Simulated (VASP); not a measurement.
# ZnSe (F-43m) in VASP: notebook

Runs on ZnSe. Level: PBE. Tasks: single point.

Everything below comes from runs of VASP 6.6.1. Logs are shortened: lines on timing, memory, paths and dates and some standing lists are left out, and cuts for length are marked.

## 1. The cell of the first run

The structure is cubic, space group F-43m (No. 216). The conventional cell has a = 5.733 Å, b = 5.733 Å, c = 5.733 Å, α = 90.00°, β = 90.00°, γ = 90.00°. Zn (site symmetry -43m) has 4 Se at 2.48 Å within 3.3 Å. Within 3.3 Å of Se (site symmetry -43m) lie 4 Zn at 2.48 Å.

## 2. Single point, PBE

INCAR reads:

```
SYSTEM = ZnSe
PREC = Accurate
ENCUT = 500
EDIFF = 1E-6
ISMEAR = 0
SIGMA = 0.02
LREAL = .FALSE.
LASPH = .TRUE.
NELM = 120
ALGO = Normal
ISIF = 2
LWAVE = .FALSE.
LCHARG = .FALSE.
GGA = PE
NBANDS = 16
GGA_COMPAT = .FALSE.
```

KPOINTS reads:

```
regular mesh
0
G
  8 8 8
  0 0 0
```

POSCAR reads:

```
ZnSe
1.0
    0.0000000000      2.8664716551      2.8664716551
    2.8664716551      0.0000000000      2.8664716551
    2.8664716551      2.8664716551      0.0000000000
Zn Se
1 1
Direct
    0.0000000000      0.0000000000      0.0000000000
    0.2500000000      0.2500000000      0.2500000000
```

Potentials or basis: VASP PAW PBE potentials, release 64 (Zn, Se).

The run is started by

```bash
cat potpaw_PBE.64/Zn/POTCAR potpaw_PBE.64/Se/POTCAR > POTCAR
mpirun -np 1 vasp_std > vasp.out
```

OUTCAR:

```text
SYSTEM = ZnSe
   PREC = Accurate
   ENCUT = 500
   EDIFF = 1E-6
   ISMEAR = 0
   LREAL = .FALSE.
   LASPH = .TRUE.
   NELM = 120
   ISIF = 2
   GGA = PE

 ion  position               nearest neighbor table
   1  0.000  0.000  0.000-   2 2.48   2 2.48   2 2.48   2 2.48
   2  0.250  0.250  0.250-   1 2.48   1 2.48   1 2.48   1 2.48

  LATTYP: Found a face centered cubic cell.
 ALAT       =     5.7329433102

  Lattice vectors:

 A1 = (   0.0000000000,   2.8664716551,   2.8664716551)
 A2 = (   2.8664716551,   0.0000000000,   2.8664716551)
 A3 = (   2.8664716551,   2.8664716551,   0.0000000000)

Analysis of symmetry for initial positions (statically):
=====================================================================
 Subroutine PRICEL returns:
 Original cell was already a primitive cell.

 Routine SETGRP: Setting up the symmetry group for a
 face centered cubic supercell.

 Subroutine GETGRP returns: Found 24 space group operations
 (whereof 24 operations were pure point group operations)
 out of a pool of 48 trial point group operations.

The static configuration has the point symmetry T_d .

Analysis of symmetry for dynamics (positions and initial velocities):
=====================================================================
 Subroutine PRICEL returns:
 Original cell was already a primitive cell.

 Routine SETGRP: Setting up the symmetry group for a
 face centered cubic supercell.

 Subroutine GETGRP returns: Found 24 space group operations
 (whereof 24 operations were pure point group operations)
 out of a pool of 48 trial point group operations.

The dynamic configuration has the point symmetry T_d .

 Subroutine INISYM returns: Found 24 space group operations
 (whereof 24 operations are pure point group operations),
 and found     1 'primitive' translations

----------------------------------------------------------------------------------------

                                     Primitive cell

  volume of cell :      47.1056

  direct lattice vectors                    reciprocal lattice vectors
     0.000000000  2.866471655  2.866471655    -0.174430471  0.174430471  0.174430471
     2.866471655  0.000000000  2.866471655     0.174430471 -0.174430471  0.174430471
     2.866471655  2.866471655  0.000000000     0.174430471  0.174430471 -0.174430471

  length of vectors
     4.053803091  4.053803091  4.053803091     0.302122438  0.302122438  0.302122438

  position of ions in fractional coordinates (direct lattice)
     0.000000000  0.000000000  0.000000000
     0.250000000  0.250000000  0.250000000

  ion indices of the primitive-cell ions
   primitive index   ion index
                 1           1
                 2           2

----------------------------------------------------------------------------------------

 KPOINTS: regular mesh

Automatic generation of k-mesh.
 Grid dimensions read from file:
 generate k-points for:    8    8    8

 Generating k-lattice:

  Cartesian coordinates                     Fractional coordinates (reciprocal lattice)
    -0.021803809  0.021803809  0.021803809     0.125000000  0.000000000  0.000000000
     0.021803809 -0.021803809  0.021803809     0.000000000  0.125000000  0.000000000
     0.021803809  0.021803809 -0.021803809     0.000000000  0.000000000  0.125000000

  Length of vectors
     0.037765305  0.037765305  0.037765305

  Shift w.r.t. Gamma in fractional coordinates (k-lattice)
     0.000000000  0.000000000  0.000000000

 Subroutine IBZKPT returns following result:
 ===========================================

 Found     29 irreducible k-points:

 Following reciprocal coordinates:
            Coordinates               Weight
  0.000000  0.000000  0.000000      1.000000
  0.125000  0.000000  0.000000      8.000000
  0.250000  0.000000  0.000000      8.000000
  0.375000  0.000000  0.000000      8.000000
  0.500000  0.000000  0.000000      4.000000
  0.125000  0.125000  0.000000      6.000000
[... 16 lines left out ...]
  0.500000  0.250000  0.125000     48.000000
 -0.375000  0.250000  0.125000     24.000000
 [... further k-points ...]
   k-points           NKPTS =     29   k-points in BZ     NKDIM =     29   number of bands    NBANDS=     16
   number of dos      NEDOS =    301   number of ions     NIONS =      2
   total plane-waves  NPLWV =  27000
   dimension x,y,z NGX =    30 NGY =   30 NGZ =   30
   dimension x,y,z NGXF=    60 NGYF=   60 NGZF=   60
   ions per type =               1   1
   NGX,Y,Z   is equivalent  to a cutoff of  12.30, 12.30, 12.30 a.u.
   NGXF,Y,Z  is equivalent  to a cutoff of  24.61, 24.61, 24.61 a.u.
 SYSTEM =  ZnSe
   PREC   = accura    normal or accurate (medium, high low for compatibility)
   ISTART =      0    job   : 0-new  1-cont  2-samecut
   ICHARG =      2    charge: 1-file 2-atom 10-const
   ISPIN  =      1    spin polarized calculation?
   LNONCOLLINEAR =      F non collinear calculations
   LSORBIT =      F    spin-orbit coupling
   LASPH  =      T    aspherical Exc in radial PAW
   ENCUT  =  500.0 eV  36.75 Ry    6.06 a.u.   7.39  7.39  7.39*2*pi/ulx,y,z
   NELM   =    120;   NELMIN=  2; NELMDL= -5     # of ELM steps
   EDIFF  = 0.1E-05   stopping-criterion for ELM
   LREAL  =      F    real-space projection
   EDIFFG = 0.1E-04   stopping-criterion for IOM
   NSW    =      0    number of steps for IOM
   IBRION =     -1    ionic relax: 0-MD 1-quasi-New 2-CG
   NFREE  =      0    steps in history (QN), initial steepest desc. (CG)
   ISIF   =      2    stress and relaxation
   ISYM   =      2    0-nonsym 1-usesym 2-fastsym
   POTIM  = 0.5000    time-step for ionic-motion
   TEBEG  =    0.0;   TEEND  =   0.0 temperature during run
   PSTRESS=    0.0 pullay stress
   NELECT =      18.0000    total number of electrons
   NUPDOWN=      -1.0000    fix difference up-down
   EMIN   =  10.00;   EMAX   =-10.00  energy-range for DOS
   EFERMI =   0.00;   METHOD = LEGACY
   ISMEAR =     0;   SIGMA  =   0.02  broadening in eV -4-tet -1-fermi 0-gaus
   EFERMI_NEDOS =   21; number of points for ismear=-14 and -15
   IALGO  =     38    algorithm
   IMIX   =      4    mixing-type and parameters
     AMIX     =   0.40;   BMIX     =  1.00
     AMIX_MAG =   1.60;   BMIX_MAG =  1.00
  volume/ion in A,a.u.               =      23.55       158.94
  Fermi-wavevector in a.u.,A,eV,Ry     =   1.187977  2.244951 19.201756  1.411289
  Thomas-Fermi vector in A             =   2.324117
   LORBIT       =      0    0 simple, 1 ext, 2 COOP (PROOUT), +10 PAW based schemes
   GGA     = PE    functional components
   LHFCALC =     F    Hartree Fock is set to
   AEXX    =    0.0000 exact exchange contribution
   IVDW    =     0    specifies the selected vdW correction
   LEPSILON=     F    determine dielectric tensor
   LRPA    =     F    only Hartree local field effects (RPA)
 non-spin polarized calculation
 Gauss-broadening in eV      SIGMA  =   0.02
  energy-cutoff  :      500.00
  volume of cell :       47.11
 maximum number of plane-waves:      1243
 NGX is ok and might be reduce to    30

 number of electron      18.0000017 magnetization

 Free energy of the ion-electron system (eV)
  ---------------------------------------------------
  ext. energy  EPLUGINS =         0.00000000
  ---------------------------------------------------
  free energy    TOTEN  =        -6.03233424 eV

  energy without entropy =       -6.03233424  energy(sigma->0) =       -6.03233424

 E-fermi :   1.4100     XC(G=0):  -9.1655

 val. band max:        1.3243261386   @ k =   0.0000   0.0000   0.0000
 cond. band min:       2.4776102757   @ k =   0.0000   0.0000   0.0000
 fundamental gap:      1.1532841371
 Fermi energy:         1.4099842825

 k-point     1 :       0.0000    0.0000    0.0000
  band No.  band energies     occupation
      1     -11.7202      2.00000
      2      -5.1026      2.00000
      3      -5.1026      2.00000
      4      -5.1026      2.00000
      5      -4.7633      2.00000
      6      -4.7633      2.00000
[... 8 lines left out ...]
     15      12.7125      0.00000
     16      12.7125      0.00000

 k-point     2 :       0.1250    0.0000    0.0000
  band No.  band energies     occupation
      1     -11.6261      2.00000
      2      -5.0937      2.00000
      3      -5.0880      2.00000
      4      -5.0880      2.00000
      5      -4.7645      2.00000
      6      -4.7645      2.00000
[... 8 lines left out ...]
     15      11.9588      0.00000
     16      11.9789      0.00000

 k-point     3 :       0.2500    0.0000    0.0000
  band No.  band energies     occupation
      1     -11.3827      2.00000
      2      -5.0558      2.00000
      3      -5.0558      2.00000
      4      -5.0355      2.00000
      5      -4.7631      2.00000
      6      -4.7631      2.00000
[... 8 lines left out ...]
     15      11.7229      0.00000
     16      11.9809      0.00000

 k-point     4 :       0.3750    0.0000    0.0000
  band No.  band energies     occupation
      1     -11.1112      2.00000
      2      -5.0299      2.00000
      3      -5.0299      2.00000
      4      -4.8489      2.00000
      5      -4.7534      2.00000
      6      -4.7534      2.00000
[... 8 lines left out ...]
     15      12.7906      0.00000
     16      12.7906      0.00000
[... 324 lines left out ...]
 k-point    22 :       0.3750    0.2500    0.1250
  band No.  band energies     occupation
      1     -11.1929      2.00000
      2      -5.0550      2.00000
      3      -5.0075      2.00000
      4      -4.9782      2.00000
      5      -4.7754      2.00000
      6      -4.7406      2.00000
[... 8 lines left out ...]
     15      13.4692      0.00000
     16      14.5832      0.00000

 k-point    23 :       0.5000    0.2500    0.1250
  band No.  band energies     occupation
      1     -10.9668      2.00000
      2      -5.0113      2.00000
      3      -4.9849      2.00000
      4      -4.8562      2.00000
      5      -4.7514      2.00000
      6      -4.6997      2.00000
[... 8 lines left out ...]
     15      13.7610      0.00000
     16      14.8811      0.00000

 k-point    24 :      -0.3750    0.2500    0.1250
  band No.  band energies     occupation
      1     -10.8667      2.00000
      2      -5.0043      2.00000
      3      -4.9723      2.00000
      4      -4.7902      2.00000
      5      -4.7563      2.00000
      6      -4.5698      2.00000
[... 8 lines left out ...]
     15      13.9454      0.00000
     16      14.7362      0.00000

 [... further k-points ...]

------------------------ aborting loop because EDIFF is reached ----------------------------------------

  FORCE on cell =-STRESS in cart. coord.  units (eV):
  Direction    XX          YY          ZZ          XY          YZ          ZX
  --------------------------------------------------------------------------------------
  -------------------------------------------------------------------------------------
  Total        0.0593165      0.0593165      0.0593165      0.0000000     -0.0000000      0.0000000
  in kB        2.0174985      2.0174985      2.0174985      0.0000000     -0.0000000      0.0000000
  external PRESSURE =       2.0174985 kB  Pullay stress =       0.0000000 kB

 VOLUME and BASIS-vectors are now :
 -----------------------------------------------------------------------------
  energy-cutoff  :      500.00
  volume of cell :       47.11
      direct lattice vectors                 reciprocal lattice vectors
     0.000000000  2.866471655  2.866471655    -0.174430471  0.174430471  0.174430471
     2.866471655  0.000000000  2.866471655     0.174430471 -0.174430471  0.174430471
     2.866471655  2.866471655  0.000000000     0.174430471  0.174430471 -0.174430471

 POSITION                                       TOTAL-FORCE (eV/Angst)
 -----------------------------------------------------------------------------------
      0.00000      0.00000      0.00000        -0.000000     -0.000000     -0.000000
      1.43324      1.43324      1.43324         0.000000      0.000000      0.000000
 -----------------------------------------------------------------------------------
    total drift:                               -0.000000     -0.000000     -0.000001

  FREE ENERGIE OF THE ION-ELECTRON SYSTEM (eV)
  ---------------------------------------------------
  free  energy   TOTEN  =        -6.0323342410 eV

  energy  without entropy=       -6.0323342410  energy(sigma->0) =       -6.03233424
```

Wall time 14 s (1 thread of Intel Xeon 8481C, shared host); peak memory 0.18 GiB.

Results:

```
Free energy            : -6.0323 eV
Pressure               : 0.2 GPa
Band gap on the k mesh : 1.15 eV
```

(Continued in part 2 of 2.)
